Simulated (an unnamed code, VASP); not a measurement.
**Two plane-wave programs on Mn3Si**

INCAR

```
SYSTEM = Mn3Si
PREC     = Accurate       ! precision mode
ENCUT    = 520            ! plane-wave cutoff, eV
EDIFF    = 1E-7           ! SCF threshold, eV
ISMEAR   = -1             ! smearing method
SIGMA    = 0.05           ! smearing width, eV
LREAL    = .False.        ! projectors in reciprocal space
LASPH    = .True.         ! aspherical terms in the spheres
NELM     = 150            ! most SCF steps
ALGO     = Fast           ! electronic algorithm
ISIF     = 2              ! what is computed and relaxed
LWAVE    = .False.        ! write WAVECAR
LCHARG   = .True.         ! write CHGCAR
ISPIN    = 2              ! spin polarisation
MAGMOM   = 4 4 4 0        ! initial moments
LORBIT   = 11             ! projections on sites
LMAXMIX  = 4              ! l up to which the mixer works
GGA      = PS             ! functional
LELF     = .True.         ! ELF
LVHAR    = .True.       
NBANDS   = 34             ! bands
```

File KPOINTS:

```
regular mesh
0
Gamma
  8 8 8
  0 0 0
```

POSCAR

```
Mn3Si
1.0
    0.0000000000      2.8417980792      2.8417980792
    2.8417980792      0.0000000000      2.8417980792
    2.8417980792      2.8417980792      0.0000000000
Mn Si
3 1
Direct
    0.7500000000      0.7500000000      0.7500000000
    0.2500000000      0.2500000000      0.2500000000
    0.5000000000      0.5000000000      0.5000000000
    0.0000000000      0.0000000000      0.0000000000
```

Contents of input.yaml:

```yaml
crystal:
  lattice:
    - [0.0, 2.8417980792, 2.8417980792]
    - [2.8417980792, 0.0, 2.8417980792]
    - [2.8417980792, 2.8417980792, 0.0]
  atoms:
    - { symbol: Mn, position: [0.75, 0.75, 0.75], spin: 4.0 }
    - { symbol: Mn, position: [0.25, 0.25, 0.25], spin: 4.0 }
    - { symbol: Mn, position: [0.5, 0.5, 0.5], spin: 4.0 }
    - { symbol: Si, position: [0.0, 0.0, 0.0] }
hamiltonian:
  xc: pbesol
  pseudopotentials: { kind: paw }
magnetization:
  spin_polarized: true
kpoints:
  mp_grid: { grid: [8, 8, 8] }
scf:
  occupations: { method: fermi_dirac, width: 0.05 }
output:
  forces: true
  stress: true
  eigenvalues: true
```

Alike in both runs: task single point; functional PBEsol; k mesh 8 × 8 × 8; occupations fermi-dirac, width 0.05 eV; collinear spin.

|  | VASP | unnamed code |
| --- | --- | --- |
| version | VASP 6.6.1 | unnamed code |
| potentials or method | VASP PAW PBE potentials, release 64 (Mn_pv, Si) | unnamed-code PAW |
| plane-wave cutoff (eV) | 520 | 420 |
| valence electrons in the cell | 43 | 49 |

The unnamed code gave:

```
gap on the k mesh at the Fermi level (eV)                     : none
pressure (GPa)                                                : -12.6
net moment per atom (μB)                                      : 0.25
size of the moment on the site where the two differ most (μB) : 2.47
```

Problem. Which values does VASP return?

Solution. gap on the k mesh at the Fermi level (eV): none; pressure (GPa): -12.3; net moment per atom (μB): 0.25; size of the moment on the site where the two differ most (μB): 2.56.

VASP's potentials were made for PBE, not for PBEsol. Site moments also hang on the region over which each program counts them. A gap of «none» marks a metal or a gap that the smearing closes. With one functional, cell and mesh, what is left measures potentials, basis and numerics. VASP's potentials hold 43 valence electrons a cell and the unnamed code's 49, so a difference there can come from the potentials and not from the codes.

Run times:

|  | VASP | unnamed code |
| --- | --- | --- |
| wall time | not given | 10 s |
| run on | 1 core | 1 thread |
| processor | AMD EPYC 9R45 (Zen 5) | Intel Xeon at 2.3 GHz |
| launch command | `mpirun -np 1 vasp_std > vasp.out` | `dft run input.yaml --threads 1 --pin off --max-ram 3584MiB --backend cpu --events-out ev --progress --plain --runs-dir out` |

Each run was timed once on a host shared with other jobs, which can slow it. A time includes anything else that the run computed. The unnamed code was a development build.
